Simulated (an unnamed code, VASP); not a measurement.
Mo2CCl2 in VASP and in the unnamed code

```
Mo C Cl
1.0
     3.33623    0.00000    0.00000
    -1.66811    2.88926    0.00000
     0.00000    0.00000   22.38951
Mo C Cl
2 1 2
Direct
  0.33333 0.66667 0.54151
  0.66667 0.33333 0.45849
  0.00000 0.00000 0.50000
  0.66667 0.33333 0.62036
  0.33333 0.66667 0.37964
```

Alike in both runs: task relaxation of the atoms; functional PBE; dispersion D3(BJ); k mesh 9 × 9 × 1; occupations gaussian, width 0.05 eV; no spin polarisation.

```csv
,VASP,unnamed code
version,VASP 6.6.1,unnamed code
potentials or method,"VASP PAW PBE potentials, release 64 (Mo_sv, C, Cl)","scalar-relativistic, plane waves, PAW"
plane-wave cutoff (eV),520,420
valence electrons in the cell,46,46
```

```csv
,VASP,unnamed code,unnamed code less VASP
"gap on the k mesh at the Fermi level, each at its own relaxed structure (eV)",0.13,0.13,0.000
```

Noted on VASP's run: the relaxation stopped at its first step, so nothing moved.

Time and hardware:

- unnamed code: 23 s of wall time on 1 thread of an Arm Neoverse N1, started by `dft run input.yaml --threads 1 --pin off --max-ram 2211MiB --backend cpu --events-out ev --progress --plain --runs-dir out`.

Each run was timed once on a host shared with other jobs, which can slow it. The unnamed code's time covers its whole relaxation, of 2 steps. The unnamed code was a development build.
